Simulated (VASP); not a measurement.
# Ca2MgN2 (C2/m) in VASP: notebook, part 3 of 3

VASP 6.6.1. The steps go on from the part before.

### Step 6. Single point, PBE

Input file INCAR:

```
SYSTEM = Ca2MgN2
PREC = Accurate ; ENCUT = 600
EDIFF = 1E-6 ; ISMEAR = 1
SIGMA = 0.1 ; LREAL = .False.
LASPH = .True. ; NELM = 120
ALGO = Normal ; ISIF = 2
LWAVE = .False. ; LCHARG = .True.
GGA = PE ; LELF = .True.
LVHAR = .True. ; NBANDS = 24
ISYM = 0 ; GGA_COMPAT = .False.
```

Input file KPOINTS:

```
Automatic mesh
0
Gamma
  1 3 3
  0.5 0.5 0
```

Input file POSCAR:

```
Ca2MgN2
1.0
    3.1055337007     -1.7987363718      0.0000000000
    3.1055337007      1.7987363718      0.0000000000
   -0.0119057446      0.0000000000      8.2309665291
Ca Mg N
2 1 2
Direct
    0.6662775000      0.6662775000      0.2755630000
    0.3337225000      0.3337225000      0.7244370000
    0.0000000000      0.0000000000      0.0000000000
    0.6677860000      0.6677860000      0.8416470000
    0.3322140000      0.3322140000      0.1583530000
```

Potentials or basis: VASP PAW PBE potentials, release 64 (Ca_sv, Mg, N).

Launch:

```
$ cat potpaw_PBE.64/Ca_sv/POTCAR potpaw_PBE.64/Mg/POTCAR potpaw_PBE.64/N/POTCAR > POTCAR
$ mpirun -np 1 vasp_std > vasp.out
```

OUTCAR:

```text
SYSTEM = Ca2MgN2
   PREC = Accurate
   ENCUT = 600
   EDIFF = 1E-6
   ISMEAR = 1
   LREAL = .False.
   LASPH = .True.
   NELM = 120
   ISIF = 2
   GGA = PE
   ISYM = 0

 ion  position               nearest neighbor table
   1  0.666  0.666  0.276-   5 2.29   5 2.29   5 2.29   3 3.07   3 3.07   3 3.07
   2  0.334  0.334  0.724-   4 2.29   4 2.29   4 2.29   3 3.07   3 3.07   3 3.07
   3  0.000  0.000  0.000-   4 2.44   5 2.44   4 2.45   4 2.45   5 2.45   5 2.45   2 3.07   1 3.07
                             2 3.07   1 3.07   1 3.07   2 3.07
   4  0.668  0.668  0.842-   2 2.29   2 2.29   2 2.29   3 2.44   3 2.45   3 2.45
   5  0.332  0.332  0.158-   1 2.29   1 2.29   1 2.29   3 2.44   3 2.45   3 2.45

IMPORTANT INFORMATION: All symmetrisations will be switched off!
NOSYMM: (Re-)initialisation of all symmetry stuff for point group C_1.

----------------------------------------------------------------------------------------

                                     Primitive cell

  volume of cell :      91.9570

  direct lattice vectors                    reciprocal lattice vectors
     3.105533701 -1.798736372  0.000000000     0.161002922 -0.277972919  0.000232884
     3.105533701  1.798736372  0.000000000     0.161002922  0.277972919  0.000232884
    -0.011905745  0.000000000  8.230966529     0.000000000  0.000000000  0.121492415

  length of vectors
     3.588842725  3.588842725  8.230975140     0.321233465  0.321233465  0.121492415

  position of ions in fractional coordinates (direct lattice)
     0.666277500  0.666277500  0.275563000
     0.333722500  0.333722500  0.724437000
     0.000000000  0.000000000  0.000000000
     0.667786000  0.667786000  0.841647000
     0.332214000  0.332214000  0.158353000

  ion indices of the primitive-cell ions
   primitive index   ion index
                 1           1
                 2           2
                 3           3
                 4           4
                 5           5

----------------------------------------------------------------------------------------

 KPOINTS: Automatic mesh
[... 93 lines left out ...]
  Thomas-Fermi vector in A             =   2.288156
   LORBIT       =      0    0 simple, 1 ext, 2 COOP (PROOUT), +10 PAW based schemes
   GGA     = PE    functional components
   LHFCALC =     F    Hartree Fock is set to
   AEXX    =    0.0000 exact exchange contribution
   IVDW    =     0    specifies the selected vdW correction
   LEPSILON=     F    determine dielectric tensor
   LRPA    =     F    only Hartree local field effects (RPA)
 non-spin polarized calculation
 Methfessel and Paxton  Order N= 1 SIGMA  =   0.10
  energy-cutoff  :      600.00
  volume of cell :       91.96
 maximum number of plane-waves:      3080
 NGX is ok and might be reduce to    28
   NGX = 15   NGY = 15   NGZ = 33

 number of electron      32.0000001 magnetization

 Free energy of the ion-electron system (eV)
  ---------------------------------------------------
  ext. energy  EPLUGINS =         0.00000000
  ---------------------------------------------------
  free energy    TOTEN  =       -24.28867008 eV

  energy without entropy =      -24.29347241  energy(sigma->0) =      -24.29027085

 E-fermi :   2.6512     XC(G=0):  -9.0636

 val. band max:        2.5754908296   @ k =   0.5000  -0.1667   0.3333
 cond. band min:       3.3709607393   @ k =   0.5000   0.1667   0.3333
 fundamental gap:      0.7954699097
 Fermi energy:         2.6511521442

 k-point     1 :       0.5000    0.1667    0.0000
  band No.  band energies     occupation
      1     -36.6257      2.00000
      2     -36.6246      2.00000
      3     -17.9733      2.00000
      4     -17.9679      2.00000
      5     -17.8853      2.00000
      6     -17.8614      2.00000
[... 124 lines left out ...]
     23       8.3030      0.00000
     24       8.7716      0.00000

------------------------ aborting loop because EDIFF is reached ----------------------------------------

  FORCE on cell =-STRESS in cart. coord.  units (eV):
  Direction    XX          YY          ZZ          XY          YZ          ZX
  --------------------------------------------------------------------------------------
  -------------------------------------------------------------------------------------
  Total       -0.4153929      1.7658735      0.1844238      1.1899754      3.6948821      2.1367946
  in kB       -7.2374415     30.7670300      3.2132384     20.7330867     64.3763831     37.2296336
  external PRESSURE =       8.9142756 kB  Pullay stress =       0.0000000 kB

 VOLUME and BASIS-vectors are now :
 -----------------------------------------------------------------------------
  energy-cutoff  :      600.00
  volume of cell :       91.96
      direct lattice vectors                 reciprocal lattice vectors
     3.105533701 -1.798736372  0.000000000     0.161002922 -0.277972919  0.000232884
     3.105533701  1.798736372  0.000000000     0.161002922  0.277972919  0.000232884
    -0.011905745  0.000000000  8.230966529     0.000000000  0.000000000  0.121492415

 POSITION                                       TOTAL-FORCE (eV/Angst)
 -----------------------------------------------------------------------------------
      4.13501      0.00000      2.26815         1.126364      1.969543      0.833425
      2.06415      0.00000      5.96282        -1.126377     -1.969563     -0.833477
      0.00000      0.00000      0.00000        -0.000002     -0.000003      0.000009
      4.13764      0.00000      6.92757         1.093543      1.958135      0.920994
      2.06152      0.00000      1.30340        -1.093528     -1.958112     -0.920952
 -----------------------------------------------------------------------------------
    total drift:                                0.000008      0.000008      0.000023

  FREE ENERGIE OF THE ION-ELECTRON SYSTEM (eV)
  ---------------------------------------------------
  free  energy   TOTEN  =       -24.2886700761 eV

  energy  without entropy=      -24.2934724115  energy(sigma->0) =      -24.29027085
```

stdout:

```text
POSCAR found type information on POSCAR CaMgN
 POSCAR found :  3 types and       5 ions
 scaLAPACK will be used
 LDA part: xc-table for (Slater+PW92), standard interpolation
 -----------------------------------------------------------------------------
|                                                                             |
|           W    W    AA    RRRRR   N    N  II  N    N   GGGG   !!!           |
|           W    W   A  A   R    R  NN   N  II  NN   N  G    G  !!!           |
|           W    W  A    A  R    R  N N  N  II  N N  N  G       !!!           |
|           W WW W  AAAAAA  RRRRR   N  N N  II  N  N N  G  GGG   !            |
|           WW  WW  A    A  R   R   N   NN  II  N   NN  G    G                |
|           W    W  A    A  R    R  N    N  II  N    N   GGGG   !!!           |
|                                                                             |
|     Your reciprocal lattice and k-lattice belong to different lattice       |
|     classes:                                                                |
|                                                                             |
|        The reciprocal lattice is base-centered monoclinic,                  |
|        whereas your k-lattice is triclinic.                                 |
|                                                                             |
|     Results are often still useful ...                                      |
|                                                                             |
 -----------------------------------------------------------------------------

 POSCAR, INCAR and KPOINTS ok, starting setup
 FFT: planning ... GRIDC
 FFT: planning ... GRID_SOFT
 FFT: planning ... GRID
 WAVECAR not read
 entering main loop
```

Wall time 29 s (1 thread of Intel Xeon Platinum 8259CL at 2.50GHz (Skylake/Cascade Lake), shared host); peak memory 0.24 GiB.

Results:

| Item | Value |
| --- | --- |
| Free energy | -24.2887 eV |
| Pressure | 0.9 GPa |
| Largest force | 2.425 eV/Å |
| Band gap on the k mesh | 0.80 eV |

Forces in eV/Å, atoms in the order of the input:
```
Ca   1.126  1.970  0.833
Ca  -1.126 -1.970 -0.833
Mg   0.000  0.000  0.000
N    1.094  1.958  0.921
N   -1.094 -1.958 -0.921
```

Stress tensor (GPa, compression positive):
```
-0.72  2.07  3.72
 2.07  3.08  6.44
 3.72  6.44  0.32
```

Levels at points of the mesh, in eV from the valence-band top:
```tsv
k point	band 14	band 15	band 16	band 17	band 18	band 19
(0.50, 0.50, 0.00)	-0.74	-0.23	-0.16	1.04	1.68	3.67
```

Caveat: the k points lie up to 1.78 Å⁻¹ apart, too coarse for converged energies, forces and pressures; semilocal functionals underestimate gaps, and a narrow one can read as zero; a shifted mesh leaves out Γ, where band edges can lie; forces of over 1 eV/Å act on the atoms, so gaps and moduli don't describe the material at rest. A k mesh can miss the band edges.

### Step 7. The runs side by side

```tsv
level	k mesh	smearing	gap on the mesh (eV)	pressure (GPa)	largest force (eV/Å)
PBE	2 × 2 × 1, shifted	gaussian 0.063 eV	0.32	-0.1	0.30
PBE	2 × 2 × 1	gaussian 0.1 eV	none	-0.9	0.23
PBE+D4	2 × 2 × 1	gaussian 0.1 eV	none	-2.2	0.28
BLYP	2 × 2 × 1	gaussian 0.1 eV	none	0.6	0.20
PBE	1 × 3 × 3, shifted	methfessel-paxton 0.1 eV	0.80	0.9	2.42
```

Alike in all rows: task single point; potentials or basis VASP PAW PBE potentials, release 64 (Ca_sv, Mg, N); no spin polarisation; cell as given; cutoff (eV) 600.

Caveats: all runs use coarse meshes; semilocal functionals underestimate gaps, and a narrow one can read as zero; a shifted mesh leaves out Γ, where band edges can lie (at least some runs); the PAW data sets were made with another functional, which shifts forces and pressure a little (at least some runs); forces of over 1 eV/Å act on the atoms, so gaps and moduli don't describe the material at rest (at least some runs).

Absolute energies hang on the potentials; compare differences alone.

The gap in the log of VASP goes by the Fermi energy; the results here count the filled bands.